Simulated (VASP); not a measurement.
# BSe (Fm-3m) in VASP: single point with r2SCAN

Aim: the single point of BSe with r2SCAN.

Everything below comes from runs of VASP 6.6.1. Logs are shortened: lines on timing, memory, paths and dates and some standing lists are left out, and cuts for length are marked.

### Step 1. The cell of the first run

It takes space group Fm-3m (No. 225, cubic). Conventional cell: a = 5.153 Å, b = 5.153 Å, c = 5.153 Å, α = 90.00°, β = 90.00°, γ = 90.00°. B (site symmetry m-3m) has 6 Se at 2.58 Å within 3.4 Å. Within 3.4 Å of Se (site symmetry m-3m) lie 6 B at 2.58 Å.

### Step 2. Single point, r2SCAN

The input, POSCAR:

```
BSe
1.0
    0.0000000000      2.5763760000      2.5763760000
    2.5763760000      0.0000000000      2.5763760000
    2.5763760000      2.5763760000      0.0000000000
B Se
1 1
Direct
    0.5000000000      0.5000000000      0.5000000000
    0.0000000000      0.0000000000      0.0000000000
```

The input, INCAR.step1:

```
SYSTEM = BSe
PREC = Accurate
ENCUT = 550
ISMEAR = -1
SIGMA = 0.1
LREAL = .FALSE.
LASPH = .TRUE.
NELM = 120
NBANDS = 12
GGA = PE
ALGO = Normal
EDIFF = 1E-5
LWAVE = .TRUE.
LCHARG = .FALSE.
GGA_COMPAT = .FALSE.
```

The input, INCAR.step2:

```
SYSTEM = BSe
PREC = Accurate
ENCUT = 550
EDIFF = 1E-6
ISMEAR = -1
SIGMA = 0.1
LREAL = .FALSE.
LASPH = .TRUE.
NELM = 120
ALGO = Normal
ISIF = 2
LWAVE = .FALSE.
LCHARG = .TRUE.
METAGGA = R2SCAN
LMIXTAU = .TRUE.
LELF = .TRUE.
LVHAR = .TRUE.
NBANDS = 12
ISTART = 1
GGA_COMPAT = .FALSE.
```

The input, KPOINTS:

```
regular mesh
0
G
  11 11 11
  0 0 0
```

Potentials or basis: VASP PAW PBE potentials, release 64 (B, Se).

Command:

```bash
cat potpaw_PBE.64/B/POTCAR potpaw_PBE.64/Se/POTCAR > POTCAR
cp INCAR.step1 INCAR
mpirun -np 1 vasp_std > vasp.out
cp INCAR.step2 INCAR
mpirun -np 1 vasp_std > vasp.out
```

OUTCAR:

```text
SYSTEM = BSe
   PREC = Accurate
   ENCUT = 550
   EDIFF = 1E-6
   ISMEAR = -1
   LREAL = .FALSE.
   LASPH = .TRUE.
   NELM = 120
   ISIF = 2
   METAGGA = R2SCAN
   ISTART = 1

 ion  position               nearest neighbor table
   1  0.500  0.500  0.500-
   2  0.000  0.000  0.000-

  LATTYP: Found a face centered cubic cell.
 ALAT       =     5.1527520000

  Lattice vectors:

 A1 = (   0.0000000000,   2.5763760000,   2.5763760000)
 A2 = (   2.5763760000,   0.0000000000,   2.5763760000)
 A3 = (   2.5763760000,   2.5763760000,   0.0000000000)

Analysis of symmetry for initial positions (statically):
=====================================================================
 Subroutine PRICEL returns:
 Original cell was already a primitive cell.

 Routine SETGRP: Setting up the symmetry group for a
 face centered cubic supercell.

 Subroutine GETGRP returns: Found 48 space group operations
 (whereof 48 operations were pure point group operations)
 out of a pool of 48 trial point group operations.

The static configuration has the point symmetry O_h .

Analysis of symmetry for dynamics (positions and initial velocities):
=====================================================================
 Subroutine PRICEL returns:
 Original cell was already a primitive cell.

 Routine SETGRP: Setting up the symmetry group for a
 face centered cubic supercell.

 Subroutine GETGRP returns: Found 48 space group operations
 (whereof 48 operations were pure point group operations)
 out of a pool of 48 trial point group operations.

The dynamic configuration has the point symmetry O_h .

 Subroutine INISYM returns: Found 48 space group operations
 (whereof 48 operations are pure point group operations),
 and found     1 'primitive' translations

----------------------------------------------------------------------------------------

                                     Primitive cell

  volume of cell :      34.2025

  direct lattice vectors                    reciprocal lattice vectors
     0.000000000  2.576376000  2.576376000    -0.194071052  0.194071052  0.194071052
     2.576376000  0.000000000  2.576376000     0.194071052 -0.194071052  0.194071052
     2.576376000  2.576376000  0.000000000     0.194071052  0.194071052 -0.194071052

  length of vectors
     3.643545881  3.643545881  3.643545881     0.336140922  0.336140922  0.336140922

  position of ions in fractional coordinates (direct lattice)
     0.500000000  0.500000000  0.500000000
     0.000000000  0.000000000  0.000000000

  ion indices of the primitive-cell ions
   primitive index   ion index
                 1           1
                 2           2

----------------------------------------------------------------------------------------

 KPOINTS: regular mesh

Automatic generation of k-mesh.
 Grid dimensions read from file:
 generate k-points for:   11   11   11

 Generating k-lattice:

  Cartesian coordinates                     Fractional coordinates (reciprocal lattice)
    -0.017642823  0.017642823  0.017642823     0.090909091  0.000000000  0.000000000
     0.017642823 -0.017642823  0.017642823     0.000000000  0.090909091  0.000000000
     0.017642823  0.017642823 -0.017642823     0.000000000  0.000000000  0.090909091

  Length of vectors
     0.030558266  0.030558266  0.030558266

  Shift w.r.t. Gamma in fractional coordinates (k-lattice)
     0.000000000  0.000000000  0.000000000

 Subroutine IBZKPT returns following result:
 ===========================================

 Found     56 irreducible k-points:

 Following reciprocal coordinates:
            Coordinates               Weight
  0.000000  0.000000  0.000000      1.000000
  0.090909  0.000000  0.000000      8.000000
  0.181818  0.000000  0.000000      8.000000
  0.272727  0.000000  0.000000      8.000000
  0.363636  0.000000  0.000000      8.000000
  0.454545  0.000000  0.000000      8.000000
[... 16 lines left out ...]
 -0.272727  0.181818  0.000000     24.000000
 -0.181818  0.181818  0.000000     12.000000
 [... further k-points ...]
   k-points           NKPTS =     56   k-points in BZ     NKDIM =     56   number of bands    NBANDS=     12
   number of dos      NEDOS =    301   number of ions     NIONS =      2
   total plane-waves  NPLWV =  21952
   dimension x,y,z NGX =    28 NGY =   28 NGZ =   28
   dimension x,y,z NGXF=    56 NGYF=   56 NGZF=   56
   ions per type =               1   1
   NGX,Y,Z   is equivalent  to a cutoff of  12.78, 12.78, 12.78 a.u.
   NGXF,Y,Z  is equivalent  to a cutoff of  25.55, 25.55, 25.55 a.u.
 SYSTEM =  BSe
   PREC   = accura    normal or accurate (medium, high low for compatibility)
   ISTART =      1    job   : 0-new  1-cont  2-samecut
   ICHARG =      0    charge: 1-file 2-atom 10-const
   ISPIN  =      1    spin polarized calculation?
   LNONCOLLINEAR =      F non collinear calculations
   LSORBIT =      F    spin-orbit coupling
   LASPH  =      T    aspherical Exc in radial PAW
   ENCUT  =  550.0 eV  40.42 Ry    6.36 a.u.   6.97  6.97  6.97*2*pi/ulx,y,z
   NELM   =    120;   NELMIN=  2; NELMDL=  0     # of ELM steps
   EDIFF  = 0.1E-05   stopping-criterion for ELM
   LREAL  =      F    real-space projection
   EDIFFG = 0.1E-04   stopping-criterion for IOM
   NSW    =      0    number of steps for IOM
   IBRION =     -1    ionic relax: 0-MD 1-quasi-New 2-CG
   NFREE  =      0    steps in history (QN), initial steepest desc. (CG)
   ISIF   =      2    stress and relaxation
   ISYM   =      2    0-nonsym 1-usesym 2-fastsym
   POTIM  = 0.5000    time-step for ionic-motion
   TEBEG  =    0.0;   TEEND  =   0.0 temperature during run
   PSTRESS=    0.0 pullay stress
   NELECT =       9.0000    total number of electrons
   NUPDOWN=      -1.0000    fix difference up-down
   EMIN   =  10.00;   EMAX   =-10.00  energy-range for DOS
   EFERMI =   0.00;   METHOD = LEGACY
   ISMEAR =    -1;   SIGMA  =   0.10  broadening in eV -4-tet -1-fermi 0-gaus
   EFERMI_NEDOS =   21; number of points for ismear=-14 and -15
   IALGO  =     38    algorithm
   IMIX   =      4    mixing-type and parameters
     AMIX     =   0.40;   BMIX     =  1.00
     AMIX_MAG =   1.60;   BMIX_MAG =  1.00
  volume/ion in A,a.u.               =      17.10       115.40
  Fermi-wavevector in a.u.,A,eV,Ry     =   1.049067  1.982449 14.973768  1.100541
  Thomas-Fermi vector in A             =   2.184014
   LORBIT       =      0    0 simple, 1 ext, 2 COOP (PROOUT), +10 PAW based schemes
   METAGGA = R2SCAN    functional components
   LHFCALC =     F    Hartree Fock is set to
   AEXX    =    0.0000 exact exchange contribution
   IVDW    =     0    specifies the selected vdW correction
   LEPSILON=     F    determine dielectric tensor
   LRPA    =     F    only Hartree local field effects (RPA)
 non-spin polarized calculation
  energy-cutoff  :      550.00
  volume of cell :       34.20
 maximum number of plane-waves:      1015
   NGX = 13   NGY = 13   NGZ = 13

 number of electron       8.9999999 magnetization

 Free energy of the ion-electron system (eV)
  ---------------------------------------------------
  ext. energy  EPLUGINS =         0.00000000
  ---------------------------------------------------
  free energy    TOTEN  =       -19.15146586 eV

  energy without entropy =      -19.13241111  energy(sigma->0) =      -19.14193849

 E-fermi :   4.0464     XC(G=0): -10.6054

 val. band max:        4.0399599873   @ k =  -0.2727   0.2727   0.0000
 cond. band min:       4.0973537782   @ k =  -0.2727   0.3636   0.0909
 fundamental gap:      0.0573937909
 Fermi energy:         4.0463976112

 k-point     1 :       0.0000    0.0000    0.0000
  band No.  band energies     occupation
      1     -11.6517      2.00000
      2       1.9039      2.00000
      3       2.4729      2.00000
      4       2.4729      2.00000
      5       2.4729      2.00000
      6       8.8775      0.00000
      7       8.8775      0.00000
      8       8.8775      0.00000
      9      12.7618      0.00000
     10      12.7618      0.00000
     11      12.7618      0.00000
     12      15.7706      0.00000

 k-point     2 :       0.0909    0.0000    0.0000
  band No.  band energies     occupation
      1     -11.5499      2.00000
      2       0.6379      2.00000
      3       2.4810      2.00000
      4       2.4810      2.00000
      5       3.5192      1.98979
      6       8.4642      0.00000
      7       8.4642      0.00000
      8       8.6756      0.00000
      9      12.6564      0.00000
     10      13.0166      0.00000
     11      13.0166      0.00000
     12      16.4087      0.00000

 k-point     3 :       0.1818    0.0000    0.0000
  band No.  band energies     occupation
      1     -11.2541      2.00000
      2      -0.9478      2.00000
      3       2.5168      2.00000
      4       2.5168      2.00000
      5       4.4738      0.02748
      6       7.5490      0.00000
      7       7.5490      0.00000
      8       8.1741      0.00000
      9      12.7469      0.00000
     10      13.7614      0.00000
     11      13.7614      0.00000
     12      17.9855      0.00000
[... 286 lines left out ...]
 k-point    23 :      -0.2727    0.1818    0.0000
  band No.  band energies     occupation
      1     -10.1755      2.00000
      2      -3.2414      2.00000
      3       0.1964      2.00000
      4       2.9144      1.99998
      5       4.9653      0.00020
      6       5.5666      0.00000
      7       6.7826      0.00000
      8       9.8249      0.00000
      9      13.4247      0.00000
     10      15.2259      0.00000
     11      17.4024      0.00000
     12      19.1346      0.00000

 k-point    24 :      -0.1818    0.1818    0.0000
  band No.  band energies     occupation
      1     -10.6514      2.00000
      2      -2.3323      2.00000
      3       0.6767      2.00000
      4       3.2263      1.99945
      5       5.6119      0.00000
      6       5.8753      0.00000
      7       6.0853      0.00000
      8       9.6959      0.00000
      9      12.6844      0.00000
     10      14.2441      0.00000
     11      17.0718      0.00000
     12      17.8063      0.00000

 [... further k-points ...]

------------------------ aborting loop because EDIFF is reached ----------------------------------------

  FORCE on cell =-STRESS in cart. coord.  units (eV):
  Direction    XX          YY          ZZ          XY          YZ          ZX
  --------------------------------------------------------------------------------------
  -------------------------------------------------------------------------------------
  Total       -3.6432638     -3.6432638     -3.6432638     -0.0000000      0.0000000     -0.0000000
  in kB     -170.6646085   -170.6646085   -170.6646085     -0.0000000      0.0000000     -0.0000000
  external PRESSURE =    -170.6646085 kB  Pullay stress =       0.0000000 kB

 VOLUME and BASIS-vectors are now :
 -----------------------------------------------------------------------------
  energy-cutoff  :      550.00
  volume of cell :       34.20
      direct lattice vectors                 reciprocal lattice vectors
     0.000000000  2.576376000  2.576376000    -0.194071052  0.194071052  0.194071052
     2.576376000  0.000000000  2.576376000     0.194071052 -0.194071052  0.194071052
     2.576376000  2.576376000  0.000000000     0.194071052  0.194071052 -0.194071052

 POSITION                                       TOTAL-FORCE (eV/Angst)
 -----------------------------------------------------------------------------------
      2.57638      2.57638      2.57638        -0.000000      0.000000     -0.000000
      0.00000      0.00000      0.00000         0.000000     -0.000000      0.000000
 -----------------------------------------------------------------------------------
    total drift:                                0.000000      0.000000      0.000000

  FREE ENERGIE OF THE ION-ELECTRON SYSTEM (eV)
  ---------------------------------------------------
  free  energy   TOTEN  =       -19.1514658647 eV

  energy  without entropy=      -19.1324111076  energy(sigma->0) =      -19.14193849
```

Wall time 1.9 min (1 thread of Intel Xeon 8481C, shared host); peak memory 0.18 GiB.

What came out:

| Item | Value |
| --- | --- |
| Free energy | -19.1515 eV |
| Pressure | -17.1 GPa |
| Band gap on the k mesh | zero (an odd number of electrons rules out a gap without spin polarisation) |

Levels at points of the mesh, in eV from the Fermi level:
| k point | band 3 | band 4 | band 5 | band 6 | band 7 | band 8 |
| --- | --- | --- | --- | --- | --- | --- |
| (0.00, 0.00, 0.00) | -1.57 | -1.57 | -1.57 | 4.83 | 4.83 | 4.83 |

Caveat: the cell stands under tension; the PAW data sets were made with another functional, which shifts forces and pressure a little; an odd number of electrons without spin polarisation forces a metal; a magnetic or distorted state may lie lower.

The gap in the log of VASP goes by the Fermi energy; the results here count the filled bands.